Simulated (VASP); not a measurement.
# Ge (Fd-3m) in VASP: single point with LDA

Aim: the single point of Ge with LDA.

All numbers are computed with VASP 6.6.1; they aren't measurements. Logs are shortened: lines on timing, memory, paths and dates and some standing lists are left out, and cuts for length are marked.

## (1) The cell of the first run

The structure is cubic, space group Fd-3m (No. 227). Conventional cell: a = 5.622 Å, b = 5.622 Å, c = 5.622 Å, α = 90.00°, β = 90.00°, γ = 90.00°. Ge (site symmetry -43m) has 4 Ge at 2.43 Å within 3.2 Å.

## (2) Single point, LDA

INCAR

```
ALGO     = Normal         # electronic algorithm
EDIFF    = 1E-6           # SCF threshold, eV
ENCUT    = 500            # plane-wave cutoff, eV
GGA_COMPAT= F            
ISIF     = 2              # what is computed and relaxed
ISMEAR   = 0              # smearing method
LASPH    = T              # aspherical terms in the spheres
LCHARG   = F              # write CHGCAR
LREAL    = F              # projectors in reciprocal space
LWAVE    = F              # write WAVECAR
NBANDS   = 21             # bands
NELM     = 120            # most SCF steps
PREC     = Accurate       # precision mode
SIGMA    = 0.1            # smearing width, eV
```

KPOINTS

```
k-points
0
Gamma
  12 12 12
```

POSCAR

```
Ge
1.0
    0.0000000000      2.8107737115      2.8107737115
    2.8107737115      0.0000000000      2.8107737115
    2.8107737115      2.8107737115      0.0000000000
Ge
2
Direct
    0.0000000000      0.0000000000      0.0000000000
    0.2500000000      0.2500000000      0.2500000000
```

Potentials or basis: VASP PAW LDA potentials, release 64 (Ge_d).

Run with:

```
$ cat potpaw_LDA.64/Ge_d/POTCAR > POTCAR
$ mpirun -np 1 vasp_std > vasp.out
```

OUTCAR:

```text
EDIFF = 1E-6
   ENCUT = 500
   ISIF = 2
   ISMEAR = 0
   LASPH = T
   LREAL = F
   NELM = 120
   PREC = Accurate

 ion  position               nearest neighbor table
   1  0.000  0.000  0.000-   2 2.43   2 2.43   2 2.43   2 2.43
   2  0.250  0.250  0.250-   1 2.43   1 2.43   1 2.43   1 2.43

  LATTYP: Found a face centered cubic cell.
 ALAT       =     5.6215474230

  Lattice vectors:

 A1 = (   0.0000000000,   2.8107737115,   2.8107737115)
 A2 = (   2.8107737115,   0.0000000000,   2.8107737115)
 A3 = (   2.8107737115,   2.8107737115,   0.0000000000)

Analysis of symmetry for initial positions (statically):
=====================================================================
 Subroutine PRICEL returns:
 Original cell was already a primitive cell.

 Routine SETGRP: Setting up the symmetry group for a
 face centered cubic supercell.

 Subroutine GETGRP returns: Found 48 space group operations
 (whereof 24 operations were pure point group operations)
 out of a pool of 48 trial point group operations.

The static configuration has the point symmetry T_d .
 The point group associated with its full space group is O_h .

Analysis of symmetry for dynamics (positions and initial velocities):
=====================================================================
 Subroutine PRICEL returns:
 Original cell was already a primitive cell.

 Routine SETGRP: Setting up the symmetry group for a
 face centered cubic supercell.

 Subroutine GETGRP returns: Found 48 space group operations
 (whereof 24 operations were pure point group operations)
 out of a pool of 48 trial point group operations.

The dynamic configuration has the point symmetry T_d .
 The point group associated with its full space group is O_h .

 Subroutine INISYM returns: Found 48 space group operations
 (whereof 24 operations are pure point group operations),
 and found     1 'primitive' translations

----------------------------------------------------------------------------------------

                                     Primitive cell

  volume of cell :      44.4127

  direct lattice vectors                    reciprocal lattice vectors
     0.000000000  2.810773711  2.810773711    -0.177886963  0.177886963  0.177886963
     2.810773711  0.000000000  2.810773711     0.177886963 -0.177886963  0.177886963
[... 80 lines left out ...]
   LNONCOLLINEAR =      F non collinear calculations
   LSORBIT =      F    spin-orbit coupling
   LASPH  =      T    aspherical Exc in radial PAW
   ENCUT  =  500.0 eV  36.75 Ry    6.06 a.u.   7.25  7.25  7.25*2*pi/ulx,y,z
   NELM   =    120;   NELMIN=  2; NELMDL= -5     # of ELM steps
   EDIFF  = 0.1E-05   stopping-criterion for ELM
   LREAL  =      F    real-space projection
   EDIFFG = 0.1E-04   stopping-criterion for IOM
   NSW    =      0    number of steps for IOM
   IBRION =     -1    ionic relax: 0-MD 1-quasi-New 2-CG
   NFREE  =      0    steps in history (QN), initial steepest desc. (CG)
   ISIF   =      2    stress and relaxation
   ISYM   =      2    0-nonsym 1-usesym 2-fastsym
   POTIM  = 0.5000    time-step for ionic-motion
   TEBEG  =    0.0;   TEEND  =   0.0 temperature during run
   PSTRESS=    0.0 pullay stress
   NELECT =      28.0000    total number of electrons
   NUPDOWN=      -1.0000    fix difference up-down
   EMIN   =  10.00;   EMAX   =-10.00  energy-range for DOS
   EFERMI =   0.00;   METHOD = LEGACY
   ISMEAR =     0;   SIGMA  =   0.10  broadening in eV -4-tet -1-fermi 0-gaus
   EFERMI_NEDOS =   21; number of points for ismear=-14 and -15
   IALGO  =     38    algorithm
   IMIX   =      4    mixing-type and parameters
     AMIX     =   0.40;   BMIX     =  1.00
     AMIX_MAG =   1.60;   BMIX_MAG =  1.00
  volume/ion in A,a.u.               =      22.21       149.86
  Fermi-wavevector in a.u.,A,eV,Ry     =   1.403756  2.652714 26.810701  1.970531
  Thomas-Fermi vector in A             =   2.526386
   LORBIT       =      0    0 simple, 1 ext, 2 COOP (PROOUT), +10 PAW based schemes
   GGA     = CA    functional components
   LHFCALC =     F    Hartree Fock is set to
   AEXX    =    0.0000 exact exchange contribution
   IVDW    =     0    specifies the selected vdW correction
   LEPSILON=     F    determine dielectric tensor
   LRPA    =     F    only Hartree local field effects (RPA)
 non-spin polarized calculation
 Gauss-broadening in eV      SIGMA  =   0.10
  energy-cutoff  :      500.00
  volume of cell :       44.41
 maximum number of plane-waves:      1158
 NGX is ok and might be reduce to    30

 number of electron      28.0000032 magnetization

 Free energy of the ion-electron system (eV)
  ---------------------------------------------------
  ext. energy  EPLUGINS =         0.00000000
  ---------------------------------------------------
  free energy    TOTEN  =       -10.39085753 eV

  energy without entropy =      -10.39063991  energy(sigma->0) =      -10.39074872

 E-fermi :   4.9463     XC(G=0): -10.3796

 val. band max:        4.9460015330   @ k =   0.0000   0.0000   0.0000
 cond. band min:       5.0386957586   @ k =   0.5000   0.0000   0.0000
 fundamental gap:      0.0926942256
 Fermi energy:         4.9463019740

 k-point     1 :       0.0000    0.0000    0.0000
  band No.  band energies     occupation
      1     -20.0551      2.00000
      2     -20.0551      2.00000
      3     -20.0551      2.00000
      4     -20.0168      2.00000
      5     -20.0168      2.00000
      6     -19.7955      2.00000
[... 565 lines left out ...]
     20      14.6466      0.00000
     21      15.2288      0.00000

 [... further k-points ...]

------------------------ aborting loop because EDIFF is reached ----------------------------------------

  FORCE on cell =-STRESS in cart. coord.  units (eV):
  Direction    XX          YY          ZZ          XY          YZ          ZX
  --------------------------------------------------------------------------------------
  -------------------------------------------------------------------------------------
  Total        0.0428591      0.0428591      0.0428591      0.0000000      0.0000000      0.0000000
  in kB        1.5461292      1.5461292      1.5461292      0.0000000      0.0000000      0.0000000
  external PRESSURE =       1.5461292 kB  Pullay stress =       0.0000000 kB

 VOLUME and BASIS-vectors are now :
 -----------------------------------------------------------------------------
  energy-cutoff  :      500.00
  volume of cell :       44.41
      direct lattice vectors                 reciprocal lattice vectors
     0.000000000  2.810773711  2.810773711    -0.177886963  0.177886963  0.177886963
     2.810773711  0.000000000  2.810773711     0.177886963 -0.177886963  0.177886963
     2.810773711  2.810773711  0.000000000     0.177886963  0.177886963 -0.177886963

 POSITION                                       TOTAL-FORCE (eV/Angst)
 -----------------------------------------------------------------------------------
      0.00000      0.00000      0.00000         0.000000      0.000000      0.000000
      1.40539      1.40539      1.40539        -0.000000     -0.000000     -0.000000
 -----------------------------------------------------------------------------------
    total drift:                                0.000000     -0.000000      0.000000

  FREE ENERGIE OF THE ION-ELECTRON SYSTEM (eV)
  ---------------------------------------------------
  free  energy   TOTEN  =       -10.3908575310 eV

  energy  without entropy=      -10.3906399121  energy(sigma->0) =      -10.39074872
```

stdout:

```text
POSCAR found type information on POSCAR Ge
 POSCAR found :  1 types and       2 ions
 scaLAPACK will be used
 LDA part: xc-table for (Slater(with rela. corr.)+CA(PZ))
 , standard interpolation
 POSCAR, INCAR and KPOINTS ok, starting setup
 FFT: planning ... GRIDC
 FFT: planning ... GRID_SOFT
 FFT: planning ... GRID
 WAVECAR not read
 entering main loop
```

Run time: 57 s. Hardware: 1 thread of Intel Xeon (Emerald Rapids), shared host; peak memory 0.18 GiB.

What came out:

```yaml
Free_energy: -10.3909 eV
Pressure: 0.2 GPa
Band_gap_on_the_k_mesh: 0.03 eV
```

Caveat: the smearing spreads over this small gap. A k mesh can miss the band edges.

The gap in the log of VASP goes by the Fermi energy; the results here count the filled bands.